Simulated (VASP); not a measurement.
Input of a VASP 6.6.1 run:

Contents of POSCAR:

```
SiC
1.0
    4.3562899640      0.0000000000      0.0000000000
    0.0000000000     -4.3562899640      0.0000000000
    0.0000000000      0.0000000000     -4.3562899640
Si C
4 4
Direct
    0.0000000000      0.0000000000      0.0000000000
    0.5000000000      0.5000000000      0.0000000000
    0.5000000000      0.0000000000      0.5000000000
    0.0000000000      0.5000000000      0.5000000000
    0.7500000000      0.7500000000      0.7316357495
    0.2500000000      0.2500000000      0.7500000000
    0.2500000000      0.7500000000      0.2500000000
    0.7500000000      0.2500000000      0.2500000000
```

The input INCAR.step1:

```
  PREC = Accurate
  ENCUT = 520
  ISMEAR = 0
  SIGMA = 0.05
  LREAL = False
  LASPH = True
  NELM = 60
  NBANDS = 26
  GGA = PE
  ALGO = Normal
  EDIFF = 1E-4
  LWAVE = True
  LCHARG = False
```

The input INCAR.step2:

```
  PREC = Accurate
  ENCUT = 520
  EDIFF = 1E-6
  ISMEAR = 0
  SIGMA = 0.05
  LREAL = False
  LASPH = True
  NELM = 60
  ALGO = Normal
  ISIF = 2
  LWAVE = False
  LCHARG = False
  METAGGA = R2SCAN
  LMIXTAU = True
  NBANDS = 26
  ISTART = 1
```

The input KPOINTS:

```
Automatic mesh
0
Gamma
  6 6 6
```

Potentials or basis: VASP PAW PBE potentials, release 64 (Si, C).

Run with:

```console
$ cat potpaw_PBE.64/Si/POTCAR potpaw_PBE.64/C/POTCAR > POTCAR
$ cp INCAR.step1 INCAR
$ mpirun -np 1 vasp_std > vasp.out
$ cp INCAR.step2 INCAR
$ mpirun -np 1 vasp_std > vasp.out
```

Q: What does it give for the pressure?

A: 0.1 GPa.

Q: What does it give for the band gap on the k mesh?

A: 1.62 eV.

Q: Predict the largest force.

A: 1.916 eV/Å.

Stress tensor (GPa, compression positive):
```
 0.21  1.19  0.00
 1.19  0.21  0.00
 0.00  0.00 -0.21
```

Caveat: the cell differs from its parent crystal (atom 5 (C) moved +0.080 Å along Cartesian [0 0 1]); the PAW data sets were made with another functional, which shifts forces and pressure a little. A k mesh can miss the band edges.

Time and hardware: the r2SCAN single point behind this (8 atoms in its input) took 1.7 min on one MPI rank of Intel Xeon 6975P-C (Granite Rapids). The host was shared with other jobs, which can slow a run.
